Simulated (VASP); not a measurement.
Set up this calculation in VASP 6.6.1, as the native input.

* Task: single point
* Functional: PBE
* Potentials or basis: VASP PAW PBE potentials, release 64 (Ru_pv)
* Cutoff: 500 eV
* k mesh: 9 × 9 × 4
* Occupations: gaussian, width 0.1 eV
* Spin: no spin polarisation
* Dipole correction: no
* Further INCAR settings: ALGO = Normal; EDIFF = 1e-06; NBANDS = 21

The structure of Ru lies in POSCAR:

```
Ru
1.0
    2.7057993342      0.0000000000      0.0000000000
   -1.3528996671      2.3432909610      0.0000000000
    0.0000000000      0.0000000000      4.2819000000
Ru
2
Direct
    0.3333333333      0.6666666667      0.2500000000
    0.6666666667      0.3333333333      0.7500000000
```

The input as run:

INCAR

```
PREC = Accurate
ENCUT = 500
EDIFF = 1E-6
ISMEAR = 0
SIGMA = 0.1
LREAL = False
LASPH = True
NELM = 120
ALGO = Normal
ISIF = 2
LWAVE = False
LCHARG = False
GGA = PE
NBANDS = 21
GGA_COMPAT = False
```

KPOINTS

```
Automatic mesh
0
Gamma
  9 9 4
```

Potentials or basis: VASP PAW PBE potentials, release 64 (Ru_pv).

The run is started by

```sh
$ cat potpaw_PBE.64/Ru_pv/POTCAR > POTCAR
$ mpirun -np 1 vasp_std > vasp.out
```

It gave:

```json
{"Pressure": "4.6 GPa", "Band gap on the k mesh": "zero (bands 14 and 15 overlap by 3.04 eV)"}
```

Caveat: the k points lie up to 0.37 Å⁻¹ apart, too coarse for converged energies and pressures of a metal.

Wall time 19 s on 1 thread of Intel Xeon 8481C, with other jobs on the host, peak memory 0.14 GiB.
